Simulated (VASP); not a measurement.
# GaP (Imm2) in VASP: further runs

GaP is run at these levels: LDA; tasks: single point, relaxation of the atoms.

Everything below comes from runs of VASP 6.6.1. Logs are shortened: lines on timing, memory, paths and dates and some standing lists are left out, and cuts for length are marked.

### Step 1. The cell of the first run

It takes space group Imm2 (No. 44, orthorhombic). Conventional cell: a = 3.774 Å, b = 3.834 Å, c = 5.337 Å, α = 90.00°, β = 90.00°, γ = 90.00°. Within 3.1 Å of Ga (site symmetry mm2) lie 4 P at 2.32 to 2.33 Å. Within 3.1 Å of P (site symmetry mm2) lie 4 Ga at 2.32 to 2.33 Å.

### Step 2. Single point, LDA

Contents of INCAR:

```
PREC = Accurate
ENCUT = 500
EDIFF = 1E-6
ISMEAR = 0
SIGMA = 0.01
LREAL = False
LASPH = True
NELM = 120
ALGO = Normal
ISIF = 2
LWAVE = False
LCHARG = False
GGA = CA
NBANDS = 16
GGA_COMPAT = False
```

Contents of KPOINTS:

```
Automatic mesh
0
Gamma
  8 8 8
```

Contents of POSCAR:

```
GaP
1.0
    0.0212232290      2.6899724376      2.6687492086
    2.6899724376      0.0212232290      2.6687492086
    2.7111956666      2.7111956666      0.0000000000
Ga P
1 1
Direct
    0.0011956240      0.0011956240     -0.0011956240
    0.2488043760      0.2488043760      0.2511956240
```

Potentials or basis: VASP PAW LDA potentials, release 64 (Ga_d, P).

On the command line:

```
$ cat potpaw_LDA.64/Ga_d/POTCAR potpaw_LDA.64/P/POTCAR > POTCAR
$ mpirun -np 1 vasp_std > vasp.out
```

OUTCAR:

```text
PREC = Accurate
   ENCUT = 500
   EDIFF = 1E-6
   ISMEAR = 0
   LREAL = False
   LASPH = True
   NELM = 120
   ISIF = 2
   GGA = CA

 ion  position               nearest neighbor table
   1  0.001  0.001  0.999-   2 2.32   2 2.32   2 2.33   2 2.33
   2  0.249  0.249  0.251-   1 2.32   1 2.32   1 2.33   1 2.33

  LATTYP: Found a body centered orthorhombic cell.
 ALAT       =     3.7741813254
 B/A-ratio  =     1.0159050007
 C/A-ratio  =     1.4142135624

  Lattice vectors:

 A1 = (   2.6899724376,   0.0212232290,  -2.6687492086)
 A2 = (  -2.6899724376,  -0.0212232290,  -2.6687492086)
 A3 = (   0.0212232290,   2.6899724376,   2.6687492086)

Analysis of symmetry for initial positions (statically):
=====================================================================
 Subroutine PRICEL returns:
 Original cell was already a primitive cell.

 Routine SETGRP: Setting up the symmetry group for a
 body centered orthorhombic supercell.

 Subroutine GETGRP returns: Found  4 space group operations
 (whereof  4 operations were pure point group operations)
 out of a pool of  8 trial point group operations.

The static configuration has the point symmetry C_2v.

Analysis of symmetry for dynamics (positions and initial velocities):
=====================================================================
 Subroutine PRICEL returns:
 Original cell was already a primitive cell.

 Routine SETGRP: Setting up the symmetry group for a
 body centered orthorhombic supercell.

 Subroutine GETGRP returns: Found  4 space group operations
 (whereof  4 operations were pure point group operations)
 out of a pool of  8 trial point group operations.

The dynamic configuration has the point symmetry C_2v.

 Subroutine INISYM returns: Found  4 space group operations
 (whereof  4 operations are pure point group operations),
 and found     1 'primitive' translations

----------------------------------------------------------------------------------------

                                     Primitive cell

  volume of cell :      38.6195

  direct lattice vectors                    reciprocal lattice vectors
     0.021223229  2.689972438  2.668749209    -0.187353686  0.187353686  0.187353686
     2.689972438  0.021223229  2.668749209     0.187353686 -0.187353686  0.187353686
     2.711195667  2.711195667  0.000000000     0.184420478  0.184420478 -0.187353686

  length of vectors
     3.789277567  3.789277567  3.834209682     0.324506102  0.324506102  0.321128057

  position of ions in fractional coordinates (direct lattice)
     0.001195624  0.001195624  0.998804376
     0.248804376  0.248804376  0.251195624

  ion indices of the primitive-cell ions
   primitive index   ion index
                 1           1
                 2           2

----------------------------------------------------------------------------------------

 KPOINTS: Automatic mesh

Automatic generation of k-mesh.
 Grid dimensions read from file:
 generate k-points for:    8    8    8

 Generating k-lattice:

  Cartesian coordinates                     Fractional coordinates (reciprocal lattice)
    -0.023419211  0.023419211  0.023419211     0.125000000 -0.000000000  0.000000000
     0.023419211 -0.023419211  0.023419211    -0.000000000  0.125000000  0.000000000
     0.023052560  0.023052560 -0.023419211     0.000000000  0.000000000  0.125000000

  Length of vectors
     0.040563263  0.040563263  0.040141007

  Shift w.r.t. Gamma in fractional coordinates (k-lattice)
     0.000000000  0.000000000  0.000000000

 Subroutine IBZKPT returns following result:
 ===========================================

 Found     95 irreducible k-points:

 Following reciprocal coordinates:
            Coordinates               Weight
  0.000000  0.000000  0.000000      1.000000
  0.125000  0.000000  0.000000      4.000000
  0.250000  0.000000  0.000000      4.000000
  0.375000  0.000000  0.000000      4.000000
  0.500000  0.000000  0.000000      2.000000
  0.125000  0.125000  0.000000      2.000000
[... 16 lines left out ...]
  0.125000  0.000000  0.125000      4.000000
  0.250000  0.000000  0.125000      8.000000
 [... further k-points ...]
   k-points           NKPTS =     95   k-points in BZ     NKDIM =     95   number of bands    NBANDS=     16
   number of dos      NEDOS =    301   number of ions     NIONS =      2
   total plane-waves  NPLWV =  21952
   dimension x,y,z NGX =    28 NGY =   28 NGZ =   28
   dimension x,y,z NGXF=    56 NGYF=   56 NGZF=   56
   ions per type =               1   1
   NGX,Y,Z   is equivalent  to a cutoff of  12.28, 12.28, 12.14 a.u.
   NGXF,Y,Z  is equivalent  to a cutoff of  24.57, 24.57, 24.28 a.u.
 SYSTEM =  unknown system
   PREC   = accura    normal or accurate (medium, high low for compatibility)
   ISTART =      0    job   : 0-new  1-cont  2-samecut
   ICHARG =      2    charge: 1-file 2-atom 10-const
   ISPIN  =      1    spin polarized calculation?
   LNONCOLLINEAR =      F non collinear calculations
   LSORBIT =      F    spin-orbit coupling
   LASPH  =      T    aspherical Exc in radial PAW
   ENCUT  =  500.0 eV  36.75 Ry    6.06 a.u.   6.91  6.91  6.99*2*pi/ulx,y,z
   NELM   =    120;   NELMIN=  2; NELMDL= -5     # of ELM steps
   EDIFF  = 0.1E-05   stopping-criterion for ELM
   LREAL  =      F    real-space projection
   EDIFFG = 0.1E-04   stopping-criterion for IOM
   NSW    =      0    number of steps for IOM
   IBRION =     -1    ionic relax: 0-MD 1-quasi-New 2-CG
   NFREE  =      0    steps in history (QN), initial steepest desc. (CG)
   ISIF   =      2    stress and relaxation
   ISYM   =      2    0-nonsym 1-usesym 2-fastsym
   POTIM  = 0.5000    time-step for ionic-motion
   TEBEG  =    0.0;   TEEND  =   0.0 temperature during run
   PSTRESS=    0.0 pullay stress
   NELECT =      18.0000    total number of electrons
   NUPDOWN=      -1.0000    fix difference up-down
   EMIN   =  10.00;   EMAX   =-10.00  energy-range for DOS
   EFERMI =   0.00;   METHOD = LEGACY
   ISMEAR =     0;   SIGMA  =   0.01  broadening in eV -4-tet -1-fermi 0-gaus
   EFERMI_NEDOS =   21; number of points for ismear=-14 and -15
   IALGO  =     38    algorithm
   IMIX   =      4    mixing-type and parameters
     AMIX     =   0.40;   BMIX     =  1.00
     AMIX_MAG =   1.60;   BMIX_MAG =  1.00
  volume/ion in A,a.u.               =      19.31       130.31
  Fermi-wavevector in a.u.,A,eV,Ry     =   1.269298  2.398625 21.920577  1.611117
  Thomas-Fermi vector in A             =   2.402347
   LORBIT       =      0    0 simple, 1 ext, 2 COOP (PROOUT), +10 PAW based schemes
   GGA     = CA    functional components
   LHFCALC =     F    Hartree Fock is set to
   AEXX    =    0.0000 exact exchange contribution
   IVDW    =     0    specifies the selected vdW correction
   LEPSILON=     F    determine dielectric tensor
   LRPA    =     F    only Hartree local field effects (RPA)
 non-spin polarized calculation
 Gauss-broadening in eV      SIGMA  =   0.01
  energy-cutoff  :      500.00
  volume of cell :       38.62
 maximum number of plane-waves:       994
   NGX = 13   NGY = 13   NGZ = 13

 number of electron      17.9999992 magnetization

 Free energy of the ion-electron system (eV)
  ---------------------------------------------------
  ext. energy  EPLUGINS =         0.00000000
  ---------------------------------------------------
  free energy    TOTEN  =       -10.44536723 eV

  energy without entropy =      -10.44536723  energy(sigma->0) =      -10.44536723

 E-fermi :   5.1204     XC(G=0): -10.3756

 val. band max:        5.0549758276   @ k =   0.0000   0.0000   0.0000
 cond. band min:       6.2995525925   @ k =   0.5000   0.5000   0.0000
 fundamental gap:      1.2445767649
 Fermi energy:         5.1204231282

 k-point     1 :       0.0000    0.0000    0.0000
  band No.  band energies     occupation
      1      -9.7937      2.00000
      2      -9.7931      2.00000
      3      -9.7912      2.00000
      4      -9.6801      2.00000
      5      -9.6793      2.00000
      6      -7.8704      2.00000
[... 8 lines left out ...]
     15      14.7951      0.00000
     16      14.9393      0.00000

 k-point     2 :       0.1250    0.0000    0.0000
  band No.  band energies     occupation
      1      -9.8091      2.00000
      2      -9.7876      2.00000
      3      -9.7864      2.00000
      4      -9.6801      2.00000
      5      -9.6794      2.00000
      6      -7.6525      2.00000
[... 8 lines left out ...]
     15      14.2337      0.00000
     16      14.6768      0.00000

 k-point     3 :       0.2500    0.0000    0.0000
  band No.  band energies     occupation
      1      -9.8439      2.00000
      2      -9.7758      2.00000
      3      -9.7748      2.00000
      4      -9.6785      2.00000
      5      -9.6780      2.00000
      6      -7.0324      2.00000
[... 8 lines left out ...]
     15      14.0401      0.00000
     16      14.7773      0.00000

 k-point     4 :       0.3750    0.0000    0.0000
  band No.  band energies     occupation
      1      -9.8749      2.00000
      2      -9.7671      2.00000
      3      -9.7661      2.00000
      4      -9.6738      2.00000
      5      -9.6735      2.00000
      6      -6.1519      2.00000
[... 8 lines left out ...]
     15      15.1671      0.00000
     16      15.3286      0.00000
[... 324 lines left out ...]
 k-point    22 :       0.0000    0.0000    0.1250
  band No.  band energies     occupation
      1      -9.8077      2.00000
      2      -9.7884      2.00000
      3      -9.7866      2.00000
      4      -9.6804      2.00000
      5      -9.6792      2.00000
      6      -7.6581      2.00000
[... 8 lines left out ...]
     15      14.2181      0.00000
     16      14.6378      0.00000

 k-point    23 :       0.1250    0.0000    0.1250
  band No.  band energies     occupation
      1      -9.8188      2.00000
      2      -9.7828      2.00000
      3      -9.7809      2.00000
      4      -9.6843      2.00000
      5      -9.6762      2.00000
      6      -7.5855      2.00000
[... 8 lines left out ...]
     15      15.0325      0.00000
     16      15.1547      0.00000

 k-point    24 :       0.2500    0.0000    0.1250
  band No.  band energies     occupation
      1      -9.8460      2.00000
      2      -9.7723      2.00000
      3      -9.7693      2.00000
      4      -9.6881      2.00000
      5      -9.6726      2.00000
      6      -7.0984      2.00000
[... 8 lines left out ...]
     15      15.0936      0.00000
     16      16.0998      0.00000

 [... further k-points ...]

------------------------ aborting loop because EDIFF is reached ----------------------------------------

  FORCE on cell =-STRESS in cart. coord.  units (eV):
  Direction    XX          YY          ZZ          XY          YZ          ZX
  --------------------------------------------------------------------------------------
  -------------------------------------------------------------------------------------
  Total        0.2922761      0.2922761      0.4357404     -0.2716638      0.0000000      0.0000000
  in kB       12.1254395     12.1254395     18.0772355    -11.2703130      0.0000000      0.0000000
  external PRESSURE =      14.1093715 kB  Pullay stress =       0.0000000 kB

 VOLUME and BASIS-vectors are now :
 -----------------------------------------------------------------------------
  energy-cutoff  :      500.00
  volume of cell :       38.62
      direct lattice vectors                 reciprocal lattice vectors
     0.021223229  2.689972438  2.668749209    -0.187353686  0.187353686  0.187353686
     2.689972438  0.021223229  2.668749209     0.187353686 -0.187353686  0.187353686
     2.711195667  2.711195667  0.000000000     0.184420478  0.184420478 -0.187353686

 POSITION                                       TOTAL-FORCE (eV/Angst)
 -----------------------------------------------------------------------------------
      2.71120      2.71120      0.00638         0.000000      0.000000     -0.000590
      1.35560      1.35560      1.32799        -0.000000     -0.000000      0.000590
 -----------------------------------------------------------------------------------
    total drift:                                0.000000      0.000000      0.000146

  FREE ENERGIE OF THE ION-ELECTRON SYSTEM (eV)
  ---------------------------------------------------
  free  energy   TOTEN  =       -10.4453672283 eV

  energy  without entropy=      -10.4453672283  energy(sigma->0) =      -10.44536723
```

It took 33 s on 1 thread of Intel Xeon 8259CL, shared host; peak memory 0.18 GiB.

Results:

```yaml
Free_energy: -10.4454 eV
Pressure: 1.4 GPa
Band_gap_on_the_k_mesh: 1.24 eV (least direct gap 1.96 eV)
```

Stress tensor (GPa, compression positive):
```
 1.21 -1.13  0.00
-1.13  1.21  0.00
 0.00  0.00  1.81
```

### Step 3. Relaxation of the atoms, LDA (strained cell)

Contents of INCAR:

```
PREC = Accurate ; ENCUT = 450
EDIFF = 1E-7 ; ISMEAR = 0
SIGMA = 0.02 ; LREAL = F
LASPH = T ; NELM = 120
ALGO = Normal ; ISIF = 2
LWAVE = F ; LCHARG = F
GGA = CA ; IBRION = 2
NSW = 60 ; EDIFFG = -0.002
GGA_COMPAT = F ; NELMIN = 4
```

Contents of KPOINTS:

```
regular mesh
0
Gamma
  8 8 8
```

Contents of POSCAR:

```
GaP
1.0
    0.0212232290      2.6899724376      2.6687492086
    2.6899724376      0.0212232290      2.6687492086
    2.7111956666      2.7111956666      0.0000000000
Ga P
1 1
Direct
    0.0012058469      0.0012058469     -0.0012058469
    0.2487941531      0.2487941531      0.2512058469
```

Potentials or basis: VASP PAW LDA potentials, release 64 (Ga_d, P).

On the command line:

```
$ cat potpaw_LDA.64/Ga_d/POTCAR potpaw_LDA.64/P/POTCAR > POTCAR
$ mpirun -np 1 vasp_std > vasp.out
```

Run time: 36 s. Hardware: 1 thread of Intel Xeon 8259CL, shared host; peak memory 0.17 GiB.

Results (log left out):

```yaml
Free_energy: -10.4450 eV
Pressure_after_relaxing: 1.4 GPa
Band_gap_on_the_k_mesh: 1.24 eV (least direct gap 1.96 eV)
```

Stress tensor (GPa, compression positive):
```
 1.18 -1.13  0.00
-1.13  1.18  0.00
 0.00  0.00  1.77
```

Final structure:
```
Ga P
1.0
     0.02122    2.68997    2.66875
     2.68997    0.02122    2.66875
     2.71120    2.71120    0.00000
Ga P
1 1
Direct
  0.00121 0.00121 0.99879
  0.24879 0.24879 0.25121
```

Levels at points of the mesh, in eV from the valence-band top:
```
           k point  band 6  band 7  band 8  band 9  band 10  band 11  band 12  band 13
(0.00, 0.00, 0.00)  -12.93   -0.13   -0.02    0.00     1.96     3.64     3.73     3.83
(0.50, 0.00, 0.00)  -10.65   -7.02   -1.35   -1.23     1.52     4.47     4.59     8.04
(0.50, 0.50, 0.00)   -9.67   -7.08   -3.07   -2.86     1.24     1.60    10.72    10.79
(0.00, 0.00, 0.50)  -10.72   -7.06   -1.22   -1.21     1.69     4.60     4.61     8.12
(0.50, 0.00, 0.50)   -9.71   -7.14   -2.91   -2.91     1.37     1.61    10.71    10.74
```

Caveat: the cell differs from its parent crystal (strained cell).
